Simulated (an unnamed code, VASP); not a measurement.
One calculation of SnAs2Se, two programs

```xyz
8
Lattice="3.5447 0.0000 0.0000 -1.7723 3.0698 0.0000 0.0000 0.0000 15.4843" Properties=species:S:1:pos:R:3 pbc="T T T"
Sn    0.0000    2.0465   11.6132
Sn    1.7723    1.0233    3.8711
As    0.0000    2.0465    1.3247
As    1.7723    1.0233    9.0668
As    1.7723    1.0233   14.1596
As    0.0000    2.0465    6.4175
Se    0.0000    0.0000    7.7421
Se    0.0000    0.0000    0.0000
```

Change from the starting cell: species swapped into the Cr2GaC type (P6_3/mmc, No. 194).

Alike in both runs: task single point; functional PBE; k mesh 6 × 6 × 1; occupations gaussian, width 0.1 eV; no spin polarisation.

|  | VASP | unnamed code |
| --- | --- | --- |
| version | VASP 6.6.1 | unnamed code |
| potentials or method | VASP PAW PBE potentials, release 64 (Sn_d, As, Se) | scalar-relativistic, plane waves, PAW |
| plane-wave cutoff (eV) | 520 | 420 |
| valence electrons in the cell | 60 | 120 |

```csv
,VASP,unnamed code,unnamed code less VASP
gap on the k mesh at the Fermi level (eV),none,none,-
pressure (GPa),17.0,16.6,-0.36
"traceless stress, the component that is largest in VASP (GPa)",-0.94,-0.92,+0.015
rms of the force components (eV/Å),1.624,1.600,-0.0243
```

Atom by atom the forces differ by 0.024 eV/Å (rms over components). A gap of «none» marks a metal or a gap that the smearing closes. VASP's potentials hold 60 valence electrons a cell and the unnamed code's 120, so a difference there can come from the potentials and not from the codes.

The k mesh is coarse, so the values compare programs but aren't converged.

How long it took:

- unnamed code: 2 s of wall time on 1 thread of an AMD EPYC 9R45 (Zen 5), started by `dft run input.yaml --threads 1 --pin off --max-ram 2560MiB --backend cpu --events-out ev --progress --plain --runs-dir out`.

Each time is that of a single run on a shared host, so it is rough. A run may also have computed things that aren't shown. The unnamed code was a development build. These times show the scale of the cost.
